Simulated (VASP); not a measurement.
Hf4F, 5 atoms in the cell. The cell holds a slab with vacuum, 5 atoms: a = 3.205 Å, b = 3.205 Å, c = 24.528 Å, α = 90.00°, β = 90.00°, γ = 120.00°. 

| Property | Result |
| --- | --- |
| Program | VASP 6.6.1 |
| Task | single point |
| Functional | PBE |
| Potentials or basis | VASP PAW PBE potentials, release 64 (Hf_pv, F) |
| Cutoff | 640 eV |
| k mesh | 9 × 9 × 1 |
| Occupations | gaussian, width 0.1 eV |
| Spin | no spin polarisation |
| Dipole correction | yes |
| Second try | not_converged |
| Further INCAR settings | ALGO = Normal; EDIFF = 1e-06; NBANDS = 32; AMIX = 0.1; BMIX = 0.0001; NELMDL = -8 |

Potentials or basis: VASP PAW PBE potentials, release 64 (Hf_pv, F).

Launch:

```console
$ cat potpaw_PBE.64/Hf_pv/POTCAR potpaw_PBE.64/F/POTCAR > POTCAR
$ mpirun -np 4 vasp_std > vasp.out
```

Hardware: 4 MPI ranks on Intel(R) Xeon(R) 6975P-C (Granite Rapids) (shared host).

Problem. How long does it take, and how much memory?

Solution. Run time: 8.5 min on 4 MPI ranks on Intel(R) Xeon(R) 6975P-C (Granite Rapids), with other jobs on the host, peak memory 0.43 GiB a rank. Counts: scf iterations 235, k points 12.
